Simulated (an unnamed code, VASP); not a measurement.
Given: the input of a run of VASP 6.6.1 on CoO.

INCAR

```
SYSTEM = CoO
  PREC = Accurate
  ENCUT = 520
  EDIFF = 1E-6
  ISMEAR = -1
  SIGMA = 0.05
  LREAL = .False.
  LASPH = .True.
  NELM = 80
  ALGO = Normal
  ISIF = 2
  LWAVE = .False.
  LCHARG = .True.
  GGA = PS
  LELF = .True.
  LVHAR = .True.
  NBANDS = 23
```

The input KPOINTS:

```
regular mesh
0
Gamma
  10 10 5
  0 0 0
```

The input POSCAR:

```
CoO
1.0
    3.1976457435      0.0000000000      0.0000000000
   -1.5988228718      2.7692424462      0.0000000000
    0.0000000000      0.0000000000      5.2287097100
Co O
2 2
Direct
    0.3333333333      0.6666666667      0.5033624100
    0.0000000000      0.0000000000      0.0034741400
    0.3333333333      0.6666666667      0.8715556000
    0.0000000000      0.0000000000      0.3716088500
```

Potentials or basis: VASP PAW PBE potentials, release 64 (Co, O).

Command:

```console
$ cat potpaw_PBE.64/Co/POTCAR potpaw_PBE.64/O/POTCAR > POTCAR
$ mpirun -np 1 vasp_std > vasp.out
```

**Question.** Set up the same calculation for the unnamed code. Potentials there: unnamed-code PAW.

**Answer.** As run (the cutoff follows the program's own potentials):

File input.yaml:

```yaml
crystal:
  lattice:
    - [3.1976457435, 0.0, 0.0]
    - [-1.5988228718, 2.7692424462, 0.0]
    - [0.0, 0.0, 5.22870971]
  atoms:
    - { symbol: Co, position: [0.3333333333, 0.6666666667, 0.50336241] }
    - { symbol: Co, position: [0.0, 0.0, 0.00347414] }
    - { symbol: O, position: [0.3333333333, 0.6666666667, 0.8715556] }
    - { symbol: O, position: [0.0, 0.0, 0.37160885] }
hamiltonian:
  xc: pbesol
  pseudopotentials: { kind: paw }
kpoints:
  mp_grid: { grid: [10, 10, 5] }
scf:
  occupations: { method: fermi_dirac, width: 0.05 }
output:
  forces: true
  stress: true
  eigenvalues: true
```

Potentials or basis: unnamed-code PAW.

Command:

```console
$ dft run input.yaml --threads 2 --pin off --max-ram 5632MiB --backend cpu --events-out ev --progress --plain --runs-dir out
```

Both were run:

|  | VASP | unnamed code | unnamed code less VASP |
| --- | --- | --- | --- |
| gap on the k mesh at the Fermi level (eV) | none | none | - |
| pressure (GPa) | -22.1 | -22.2 | -0.04 |
| traceless stress, the component that is largest in VASP (GPa) | 4.90 | 5.00 | +0.100 |
| rms of the force components (eV/Å) | 0.047 | 0.044 | -0.0031 |

VASP's potentials were made for PBE, not for PBEsol. Atom by atom the forces differ by 0.003 eV/Å (rms over components). A gap of «none» marks a metal or a gap that the smearing closes. VASP's potentials hold 30 valence electrons a cell and the unnamed code's 46, so a difference there can come from the potentials and not from the codes.

Run times:

- unnamed code: 17 s of wall time on 2 threads of an Intel Xeon at 2.5 GHz (Skylake/Cascade Lake), started by `dft run input.yaml --threads 2 --pin off --max-ram 5632MiB --backend cpu --events-out ev --progress --plain --runs-dir out`.

Each run was timed once on a host shared with other jobs, which can slow it. A run may also have computed things that aren't shown. The unnamed code was a development build.
